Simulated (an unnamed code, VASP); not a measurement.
**One calculation of TiO2, two programs**

```
Ti O
1.0
     3.77771    0.00000    0.00000
     0.00000    3.77771    0.00000
     0.00000    0.00000    9.29650
Ti O
4 8
Direct
  0.00000 0.50000 0.75000
  0.50000 0.50000 0.00000
  0.50000 0.00000 0.25000
  0.00000 0.00000 0.50000
  0.00000 0.50000 0.96112
  0.50000 0.50000 0.78888
  0.50000 0.00000 0.03888
  0.00000 0.00000 0.71112
  0.50000 0.00000 0.46112
  0.00000 0.00000 0.28888
  0.00000 0.50000 0.53888
  0.50000 0.50000 0.21112
```

Alike in both runs: task single point; functional r2SCAN; k mesh 6 × 6 × 4; occupations gaussian, width 0.02 eV; no spin polarisation.

|  | VASP | unnamed code |
| --- | --- | --- |
| version | VASP 6.6.1 | unnamed code |
| potentials or method | VASP PAW PBE potentials, release 64 (Ti_sv, O) | scalar-relativistic, plane waves, PAW |
| plane-wave cutoff (eV) | 520 | 500 |
| valence electrons in the cell | 96 | 96 |

```csv
,VASP,unnamed code,unnamed code less VASP
gap on the k mesh at the Fermi level (eV),2.50,2.48,-0.021
least direct gap on the mesh (eV),2.68,2.66,-0.029
pressure (GPa),6.7,5.4,-1.31
"traceless stress, the component that is largest in VASP (GPa)",1.09,1.16,+0.066
rms of the force components (eV/Å),0.020,0.001,-0.0188
```

VASP's potentials were made for PBE, not for r2SCAN. Atom by atom the forces differ by 0.019 eV/Å (rms over components).

How long it took:

- unnamed code: 97 s of wall time on 1 thread of an Arm Neoverse V2, started by `dft run input.yaml --threads 1 --pin off --max-ram 2560MiB --backend cpu --events-out ev --progress --plain --runs-dir out`.

Each run was timed once on a host shared with other jobs, which can slow it. A run may also have computed things that aren't shown. The unnamed code was a development build.
